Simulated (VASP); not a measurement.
# Al4O (Cm) in VASP: single point with PBE

Aim: the single point of Al4O with PBE.

Program: VASP 6.6.1. These are calculated values, not measurements. Logs are shortened: lines on timing, memory, paths and dates and some standing lists are left out, and cuts for length are marked.

**1. The cell of the first run**

It takes space group Cm (No. 8, monoclinic). The conventional cell has a = 9.223 Å, b = 5.540 Å, c = 8.265 Å, α = 90.00°, β = 101.44°, γ = 90.00°. Al (site symmetry 1) has 8 Al at 2.68 to 2.87 Å within 3.5 Å. Al (site symmetry 1) has 1 O at 1.83 Å within 2.4 Å. Al (site symmetry m) has 9 Al at 2.68 to 2.95 Å within 3.5 Å. Al (site symmetry m) has 9 Al at 2.65 to 3.10 Å and 3 O at 3.20 to 3.24 Å within 3.5 Å. Within 2.3 Å of Al (site symmetry m) lie 1 O at 1.71 Å. Within 2.3 Å of Al (site symmetry m) lie 2 O at 1.70 to 1.83 Å. Within 2.3 Å of O (site symmetry m) lie 2 Al at 1.70 to 1.71 Å. Within 2.4 Å of O (site symmetry m) lie 3 Al at 1.83 Å.

**2. Single point, PBE**

INCAR

```
ALGO = Fast ; EDIFF = 1E-6
ENCUT = 520 ; GGA = PE
ISIF = 2 ; ISMEAR = 0
LASPH = True ; LCHARG = False
LREAL = False ; LWAVE = False
NBANDS = 29 ; NELM = 80
PREC = Accurate ; SIGMA = 0.1
```

KPOINTS

```
k-points
0
Gamma
  8 8 6
```

POSCAR

```
Al4O
1.0
    4.6115651543     -2.7701974979     -0.0127938737
    4.6115651543      2.7701974979     -0.0127938737
   -1.6167946067      0.0000000000      8.1048382212
Al O
8 2
Direct
    0.4629128120      0.9559130381      0.6792423687
    0.5409828890      0.0659224211      0.3783542376
    0.9559130381      0.4629128120      0.6792423687
    0.0659224211      0.5409828890      0.3783542376
    0.4556650763      0.4556650763      0.6737029184
    0.5648619913      0.5648619913      0.3888008000
    0.9802232849      0.9802232849      0.7985051140
    0.0580879148      0.0580879148      0.2189746981
    0.0297216956      0.0297216956      0.0096170496
    0.8852074800      0.8852074800      0.2949894237
```

Potentials or basis: VASP PAW PBE potentials, release 64 (Al, O).

Run with:

```sh
$ cat potpaw_PBE.64/Al/POTCAR potpaw_PBE.64/O/POTCAR > POTCAR
$ mpirun -np 1 vasp_std > vasp.out
```

OUTCAR:

```text
EDIFF = 1E-6
   ENCUT = 520
   GGA = PE
   ISIF = 2
   ISMEAR = 0
   LASPH = True
   LREAL = False
   NELM = 80
   PREC = Accurate

 ion  position               nearest neighbor table
   1  0.463  0.956  0.679-   5 2.68   5 2.70   3 2.73   2 2.79   3 2.81   7 2.85   6 2.85   7 2.87

   2  0.541  0.066  0.378-  10 1.83   4 2.63   6 2.65   8 2.72   6 2.73   1 2.79   5 2.88   4 2.91
                             8 3.25
   3  0.956  0.463  0.679-   5 2.68   5 2.70   1 2.73   4 2.79   1 2.81   7 2.85   6 2.85   7 2.87

   4  0.066  0.541  0.378-  10 1.83   2 2.63   6 2.65   8 2.72   6 2.73   3 2.79   5 2.88   2 2.91
                             8 3.25
   5  0.456  0.456  0.674-   1 2.68   3 2.68   3 2.70   1 2.70   6 2.74   4 2.88   2 2.88   7 2.95
                             7 2.95
   6  0.565  0.565  0.389-   4 2.65   2 2.65   2 2.73   4 2.73   5 2.74   1 2.85   3 2.85   8 3.10
                             8 3.10
   7  0.980  0.980  0.799-   9 1.71   3 2.85   1 2.85   3 2.87   1 2.87   5 2.95   5 2.95
   8  0.058  0.058  0.219-   9 1.70  10 1.83   2 2.72   4 2.72   6 3.10   6 3.10   4 3.25   2 3.25

   9  0.030  0.030  0.010-   8 1.70   7 1.71
  10  0.885  0.885  0.295-   8 1.83   4 1.83   2 1.83

  LATTYP: Found a base centered monoclinic cell.
 ALAT       =     9.2231658026
 B/A-ratio  =     0.6007042608
 C/A-ratio  =     0.8960619855
 COS(beta)  =    -0.1983505306

  Lattice vectors:

 A1 = (   4.6115651543,  -2.7701974979,  -0.0127938737)
 A2 = (   4.6115651543,   2.7701974979,  -0.0127938737)
 A3 = (  -1.6167946067,   0.0000000000,   8.1048382212)

Analysis of symmetry for initial positions (statically):
=====================================================================
 Subroutine PRICEL returns:
 Original cell was already a primitive cell.

 Routine SETGRP: Setting up the symmetry group for a
 base centered monoclinic supercell.

 Subroutine GETGRP returns: Found  2 space group operations
 (whereof  2 operations were pure point group operations)
 out of a pool of  4 trial point group operations.

The static configuration has the point symmetry C_1h.

Analysis of symmetry for dynamics (positions and initial velocities):
=====================================================================
 Subroutine PRICEL returns:
 Original cell was already a primitive cell.

 Routine SETGRP: Setting up the symmetry group for a
 base centered monoclinic supercell.
[... 122 lines left out ...]
   LREAL  =      F    real-space projection
   EDIFFG = 0.1E-04   stopping-criterion for IOM
   NSW    =      0    number of steps for IOM
   IBRION =     -1    ionic relax: 0-MD 1-quasi-New 2-CG
   NFREE  =      0    steps in history (QN), initial steepest desc. (CG)
   ISIF   =      2    stress and relaxation
   ISYM   =      2    0-nonsym 1-usesym 2-fastsym
   POTIM  = 0.5000    time-step for ionic-motion
   TEBEG  =    0.0;   TEEND  =   0.0 temperature during run
   PSTRESS=    0.0 pullay stress
   NELECT =      36.0000    total number of electrons
   NUPDOWN=      -1.0000    fix difference up-down
   EMIN   =  10.00;   EMAX   =-10.00  energy-range for DOS
   EFERMI =   0.00;   METHOD = LEGACY
   ISMEAR =     0;   SIGMA  =   0.10  broadening in eV -4-tet -1-fermi 0-gaus
   EFERMI_NEDOS =   21; number of points for ismear=-14 and -15
   IALGO  =     68    algorithm
   IMIX   =      4    mixing-type and parameters
     AMIX     =   0.40;   BMIX     =  1.00
     AMIX_MAG =   1.60;   BMIX_MAG =  1.00
  volume/ion in A,a.u.               =      20.70       139.67
  Fermi-wavevector in a.u.,A,eV,Ry     =   0.913856  1.726938 11.362683  0.835134
  Thomas-Fermi vector in A             =   2.038416
   LORBIT       =      0    0 simple, 1 ext, 2 COOP (PROOUT), +10 PAW based schemes
   GGA     = PE    functional components
   LHFCALC =     F    Hartree Fock is set to
   AEXX    =    0.0000 exact exchange contribution
   IVDW    =     0    specifies the selected vdW correction
   LEPSILON=     F    determine dielectric tensor
   LRPA    =     F    only Hartree local field effects (RPA)
 non-spin polarized calculation
 RMM-DIIS sequential band-by-band and
 Gauss-broadening in eV      SIGMA  =   0.10
  energy-cutoff  :      520.00
  volume of cell :      206.96
 maximum number of plane-waves:      5616
   NGX = 19   NGY = 19   NGZ = 31

 number of electron      35.9999998 magnetization

 Free energy of the ion-electron system (eV)
  ---------------------------------------------------
  ext. energy  EPLUGINS =         0.00000000
  ---------------------------------------------------
  free energy    TOTEN  =       -45.86545113 eV

  energy without entropy =      -45.84937695  energy(sigma->0) =      -45.85741404

 E-fermi :   4.2378     XC(G=0):  -8.4028

 val. band max:        4.2366162092   @ k =   0.5000   0.3750   0.1667
 cond. band min:       4.2480027144   @ k =   0.3750  -0.0000   0.0000
 fundamental gap:      0.0113865052
 Fermi energy:         4.2378407513

 k-point     1 :       0.0000    0.0000    0.0000
  band No.  band energies     occupation
      1     -16.2316      2.00000
      2     -14.3752      2.00000
      3      -5.3655      2.00000
      4      -3.4913      2.00000
      5      -3.2593      2.00000
      6      -2.9082      2.00000
[... 757 lines left out ...]
     28       9.2651      0.00000
     29       9.6907      0.00000

 [... further k-points ...]
[... 5 lines left out ...]
  --------------------------------------------------------------------------------------
  -------------------------------------------------------------------------------------
  Total       -0.0850711     -0.0890470      0.0527505      0.0000000      0.0000000     -0.0159074
  in kB       -0.6585667     -0.6893453      0.4083608      0.0000000      0.0000000     -0.1231446
  external PRESSURE =      -0.3131838 kB  Pullay stress =       0.0000000 kB

 VOLUME and BASIS-vectors are now :
 -----------------------------------------------------------------------------
  energy-cutoff  :      520.00
  volume of cell :      206.96
      direct lattice vectors                 reciprocal lattice vectors
     4.611565154 -2.770197498 -0.012793874     0.108483097 -0.180492546  0.021640763
     4.611565154  2.770197498 -0.012793874     0.108483097  0.180492546  0.021640763
    -1.616794607  0.000000000  8.104838221     0.000342491  0.000000000  0.123451414

 POSITION                                       TOTAL-FORCE (eV/Angst)
 -----------------------------------------------------------------------------------
      5.44481      1.36571      5.48700         0.001022     -0.000185     -0.000811
      2.18706     -1.31601      3.05874        -0.007153      0.007579      0.000387
      5.44481     -1.36571      5.48700         0.001022      0.000185     -0.000811
      2.18706      1.31601      3.05874        -0.007153     -0.007579      0.000387
      3.11342      0.00000      5.44859        -0.000030     -0.000000     -0.000911
      4.58118      0.00000      3.13671        -0.001563     -0.000000      0.000654
      7.74971      0.00000      6.44667        -0.001248     -0.000000     -0.030579
      0.18172      0.00000      1.77327         0.000184     -0.000000      0.032044
      0.25858      0.00000      0.07718         0.004036     -0.000000     -0.005746
      7.68745      0.00000      2.36819         0.010884     -0.000000      0.005385
 -----------------------------------------------------------------------------------
    total drift:                               -0.000227      0.000000     -0.000223

  FREE ENERGIE OF THE ION-ELECTRON SYSTEM (eV)
  ---------------------------------------------------
  free  energy   TOTEN  =       -45.8654511342 eV

  energy  without entropy=      -45.8493769458  energy(sigma->0) =      -45.85741404
```

OSZICAR:

```text
N       E                     dE             d eps       ncg     rms          rms(c)
DAV:   1     0.113637243076E+03    0.11364E+03   -0.13249E+04  6612   0.990E+02
DAV:   2    -0.349858961999E+02   -0.14862E+03   -0.14158E+03  8431   0.175E+02
DAV:   3    -0.507459011820E+02   -0.15760E+02   -0.15611E+02  8439   0.579E+01
DAV:   4    -0.510161872837E+02   -0.27029E+00   -0.27009E+00  8081   0.844E+00
DAV:   5    -0.510222495913E+02   -0.60623E-02   -0.60621E-02  9390   0.129E+00    0.130E+01
RMM:   6    -0.461185447720E+02    0.49037E+01   -0.22869E+01  8443   0.199E+01    0.459E+00
RMM:   7    -0.459282048290E+02    0.19034E+00   -0.12186E+00  7940   0.445E+00    0.284E+00
RMM:   8    -0.458569149703E+02    0.71290E-01   -0.41001E-01  7614   0.315E+00    0.534E-01
RMM:   9    -0.458585772832E+02   -0.16623E-02   -0.66834E-02  8639   0.108E+00    0.206E-01
RMM:  10    -0.458632307537E+02   -0.46535E-02   -0.12369E-02  8179   0.521E-01    0.136E-01
RMM:  11    -0.458653489434E+02   -0.21182E-02   -0.47948E-03  7737   0.351E-01    0.107E-01
RMM:  12    -0.458653592148E+02   -0.10271E-04   -0.11779E-03  8296   0.151E-01    0.392E-02
RMM:  13    -0.458654525358E+02   -0.93321E-04   -0.59071E-04  8608   0.113E-01    0.246E-02
RMM:  14    -0.458654489552E+02    0.35805E-05   -0.91795E-05  8722   0.437E-02    0.124E-02
RMM:  15    -0.458654518723E+02   -0.29170E-05   -0.36464E-05  8108   0.311E-02    0.839E-03
RMM:  16    -0.458654520328E+02   -0.16056E-06   -0.16588E-05  8582   0.184E-02    0.664E-03
RMM:  17    -0.458654511342E+02    0.89859E-06   -0.24336E-06  6048   0.802E-03
   1 F= -.45865451E+02 E0= -.45857414E+02  d E =-.160742E-01
```

stdout:

```text
POSCAR found type information on POSCAR AlO
 POSCAR found :  2 types and      10 ions
 scaLAPACK will be used
 LDA part: xc-table for (Slater+PW92), standard interpolation
 POSCAR, INCAR and KPOINTS ok, starting setup
 FFT: planning ... GRIDC
 FFT: planning ... GRID_SOFT
 FFT: planning ... GRID
 WAVECAR not read
 entering main loop
```

It took 8 min on 1 thread of Oxide Virtual Turin-like, shared host; peak memory 0.61 GiB.

What came out:

| Property | Result |
| --- | --- |
| Free energy | -45.8655 eV |
| Pressure | 0.0 GPa |
| Largest force | 0.032 eV/Å |
| Band gap on the k mesh | zero (bands 18 and 19 overlap by 1.07 eV) |

Forces in eV/Å, atoms in the order of the input:
```
Al   0.001  0.000 -0.001
Al  -0.007  0.008  0.000
Al   0.001  0.000 -0.001
Al  -0.007 -0.008  0.000
Al   0.000  0.000 -0.001
Al  -0.002  0.000  0.001
Al  -0.001  0.000 -0.031
Al   0.000  0.000  0.032
O    0.004  0.000 -0.006
O    0.011  0.000  0.005
```

Stress tensor (GPa, compression positive):
```
-0.07  0.00 -0.01
 0.00 -0.07  0.00
-0.01  0.00  0.04
```
